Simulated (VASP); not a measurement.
Input of a VASP 6.6.1 run:

File INCAR:

```
SYSTEM = Nb
ALGO = Normal
EDIFF = 1E-6
ENCUT = 520
GGA = RE
ISIF = 2
ISMEAR = -1
LASPH = .TRUE.
LCHARG = .TRUE.
LELF = .TRUE.
LREAL = .FALSE.
LVHAR = .TRUE.
LWAVE = .FALSE.
NBANDS = 26
NELM = 80
PREC = Accurate
SIGMA = 0.1
```

The input KPOINTS:

```
k-points
0
G
  9 9 13
  0 0 0
```

File POSCAR:

```
Nb
1.0
    4.9680851605      0.0000000000      0.0000000000
   -2.4840425802      4.3024879571      0.0000000000
    0.0000000000      0.0000000000      2.7345292571
Nb
3
Direct
    1.0000000000      1.0000000000      0.0000000000
    0.3333333333      0.6666666667      0.5000000000
    0.6666666667      0.3333333333      0.5000000000
```

Potentials or basis: VASP PAW PBE potentials, release 64 (Nb_sv).

Launch:

```sh
$ cat potpaw_PBE.64/Nb_sv/POTCAR > POTCAR
$ mpirun -np 1 vasp_std > vasp.out
```

(1) Predict the band gap on the k mesh.

(2) What does it give for the pressure?

## Answers

(1) zero (an odd number of electrons rules out a gap without spin polarisation).

(2) -6.0 GPa.

Caveat: the cell stands under tension; the PAW data sets were made with another functional, which shifts forces and pressure a little.

The revPBE single point behind this (3 atoms in its input) took 60 s (wall time) on one MPI rank of Intel Xeon 6975P-C (Granite Rapids). The host was shared with other jobs, which can slow a run.
